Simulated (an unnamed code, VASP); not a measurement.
NaSnH3 in VASP and in the unnamed code

The input POSCAR:

```
NaSnH3
1.0
    3.5747480000      0.0000000000      0.0000000000
    0.0000000000      3.5747480000      0.0000000000
    0.0000000000      0.0000000000      3.5747480000
Na Sn H
1 1 3
Direct
    0.5000000000      0.5000000000      0.5000000000
    0.0000000000      0.0000000000      0.0000000000
    0.0000000000      0.0000000000      0.5000000000
    0.5000000000      0.0000000000      0.0000000000
    0.0000000000      0.5000000000      0.0000000000
```

INCAR.step1

```
SYSTEM = NaSnH3
PREC = Accurate
ENCUT = 550
ISMEAR = -1
SIGMA = 0.0151
LREAL = .FALSE.
LASPH = .TRUE.
NELM = 120
GGA = PE
ALGO = Normal
EDIFF = 1E-5
LWAVE = .TRUE.
LCHARG = .FALSE.
GGA_COMPAT = .FALSE.
IBRION = 2
ISIF = 3
EDIFFG = -0.005
NELMIN = 4
NSW = 100
```

File INCAR.step2:

```
SYSTEM = NaSnH3
PREC = Accurate
ENCUT = 550
EDIFF = 1E-7
ISMEAR = -1
SIGMA = 0.0151
LREAL = .FALSE.
LASPH = .TRUE.
NELM = 120
ALGO = Normal
ISIF = 3
LWAVE = .FALSE.
LCHARG = .FALSE.
METAGGA = R2SCAN
LMIXTAU = .TRUE.
IBRION = 2
NSW = 60
EDIFFG = -0.01
ISTART = 1
GGA_COMPAT = .FALSE.
NELMIN = 4
```

Contents of KPOINTS:

```
Automatic mesh
0
G
  5 5 5
  0 0 0
```

Input for the unnamed code:

```yaml
crystal:
  lattice:
    - [3.574748, 0.0, 0.0]
    - [0.0, 3.574748, 0.0]
    - [0.0, 0.0, 3.574748]
  atoms:
    - { symbol: Na, position: [0.5, 0.5, 0.5] }
    - { symbol: Sn, position: [0.0, 0.0, 0.0] }
    - { symbol: H, position: [0.0, 0.0, 0.5] }
    - { symbol: H, position: [0.5, 0.0, 0.0] }
    - { symbol: H, position: [0.0, 0.5, 0.0] }
  symmetry: { tolerance: 0.0003 }
kpoints:
  mp_grid: { grid: [5, 5, 5], shift: [0, 0, 0] }
magnetization:
  spin_polarized: false
scf:
  occupations: { method: fermi_dirac, width: 0.0151 }
hamiltonian:
  pseudopotentials: { kind: paw }
  xc: r2scan
basis:
  ecutwfc: 500
output:
  forces: true
  stress: true
  eigenvalues: true
  write_density: true
  write_potential: true
  elf: true
  volumetric_format: npy
relax:
  max_steps: 40
  cell: {}
```

Alike in both runs: task relaxation of cell and atoms; functional r2SCAN; k mesh 5 × 5 × 5; occupations fermi-dirac, width 0.0151 eV; no spin polarisation.

|  | VASP | unnamed code |
| --- | --- | --- |
| version | VASP 6.6.1 | unnamed code |
| potentials or method | VASP PAW PBE potentials, release 64 (Na_pv, Sn_d, H) | PAW plane waves |
| plane-wave cutoff (eV) | 550 | 500 |
| valence electrons in the cell | 24 | 26 |

The unnamed code gave:

* gap on the k mesh at the Fermi level, each at its own relaxed structure (eV): none
* relaxed volume (Å³/atom): 15.21
* relaxed length of the cell vector where the two differ most in proportion (Å): 4.237

Task: What did VASP give for the same quantities?

Result: gap on the k mesh at the Fermi level, each at its own relaxed structure (eV): none; relaxed volume (Å³/atom): 15.09; relaxed length of the cell vector where the two differ most in proportion (Å): 4.225.

VASP's potentials were made for PBE, not for r2SCAN. A gap of «none» marks a metal or a gap that the smearing closes. VASP's potentials hold 24 valence electrons a cell and the unnamed code's 26, so a difference there can come from the potentials and not from the codes.

Noted on VASP's run: the volume moved by over 15 %.

How long it took:

- unnamed code: 19 s of wall time on 1 thread of an Arm Neoverse V2, started by `dft run input.yaml --threads 1 --pin off --max-ram 2560MiB --backend cpu --events-out ev --progress --plain --runs-dir out`.

Each run was timed once on a shared host, so it is rough. The unnamed code's time covers its whole relaxation, of 9 steps. The unnamed code was a development build.
